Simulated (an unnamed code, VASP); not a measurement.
# TiB2 in VASP and in the unnamed code

```
Ti B
1.0
     3.03189    0.00000    0.00000
    -1.51595    2.62569    0.00000
     0.00000    0.00000    3.22442
Ti B
1 2
Direct
  0.00000 0.00000 0.00000
  0.33333 0.66667 0.50000
  0.66667 0.33333 0.50000
```

Alike in both runs: functional PBE; k mesh 18 × 18 × 14; occupations gaussian, width 0.1 eV; no spin polarisation.

The unnamed code relaxed the structure, and its values are those at the end. VASP's run is a single point on that final structure, the one shown.

```csv
,VASP,unnamed code
version,VASP 6.6.1,unnamed code
potentials or method,"VASP PAW PBE potentials, release 64 (Ti_sv, B)","scalar-relativistic, plane waves, PAW"
plane-wave cutoff (eV),520,420
valence electrons in the cell,18,18
```

The unnamed code gave:

```
gap on the k mesh at the Fermi level (eV) : none
pressure (GPa)                            : 0.0
```

Task: Which values does VASP return?

Result: gap on the k mesh at the Fermi level (eV): none; pressure (GPa): 0.2.

A gap of «none» marks a metal or a gap that the smearing closes. With one functional, cell and mesh, what is left measures potentials, basis and numerics.

Time and hardware:

|  | VASP | unnamed code |
| --- | --- | --- |
| wall time | not given | 13 s |
| run on | 1 core | 1 thread |
| processor | Intel Xeon 6975P-C (Granite Rapids) | Intel Xeon 6975P-C (Granite Rapids) |
| launch command | `mpirun -np 1 vasp_std > vasp.out` | `dft run input.yaml --threads 1 --pin off --max-ram 2560MiB --backend cpu --events-out ev --progress --plain --runs-dir out` |

Each run was timed once on a shared host, so it is rough. The unnamed code's time covers its whole relaxation, of 4 steps. The unnamed code was a development build.
